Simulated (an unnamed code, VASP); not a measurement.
**Two plane-wave programs on HfN**

```
CELL_PARAMETERS angstrom
0.00000 2.29948 2.29948
2.27390 0.02558 2.27390
2.27390 2.27390 0.02558
ATOMIC_POSITIONS crystal
Hf 0.00000 0.00000 0.00000
N 0.50000 0.50000 0.50000
```

Change from the starting cell: strain +0.0225 x Voigt [0, 0, 0, 1, 0, 0], atoms carried along.

Alike in both runs: task single point; functional PBE; k mesh 22 × 22 × 22; occupations gaussian, width 0.15 eV; no spin polarisation.

```csv
,VASP,unnamed code
version,VASP 6.6.1,unnamed code
potentials or method,"VASP PAW PBE potentials, release 64 (Hf_pv, N)","scalar-relativistic, plane waves, PAW"
plane-wave cutoff (eV),520,420
valence electrons in the cell,15,31
```

|  | VASP | unnamed code | unnamed code less VASP |
| --- | --- | --- | --- |
| gap on the k mesh at the Fermi level (eV) | none | none | - |
| pressure (GPa) | -2.3 | 0.1 | +2.34 |
| traceless stress, the component that is largest in VASP (GPa) | -2.69 | -2.65 | +0.038 |

A gap of «none» marks a metal or a gap that the smearing closes. VASP's potentials hold 15 valence electrons a cell and the unnamed code's 31, so a difference there can come from the potentials and not from the codes.

Spin-orbit coupling is off throughout.

Time and hardware:

|  | VASP | unnamed code |
| --- | --- | --- |
| wall time | not given | 41 s |
| run on | 1 core | 1 thread |
| processor | Intel Xeon 8259CL | Arm Neoverse V1 |
| launch command | `mpirun -np 1 vasp_std > vasp.out` | `dft run input.yaml --threads 1 --pin off --max-ram 2560MiB --backend cpu --events-out ev --progress --plain --runs-dir out` |

Each run was timed once on a shared host, so it is rough. A run may also have computed things that aren't shown. The unnamed code was a development build.
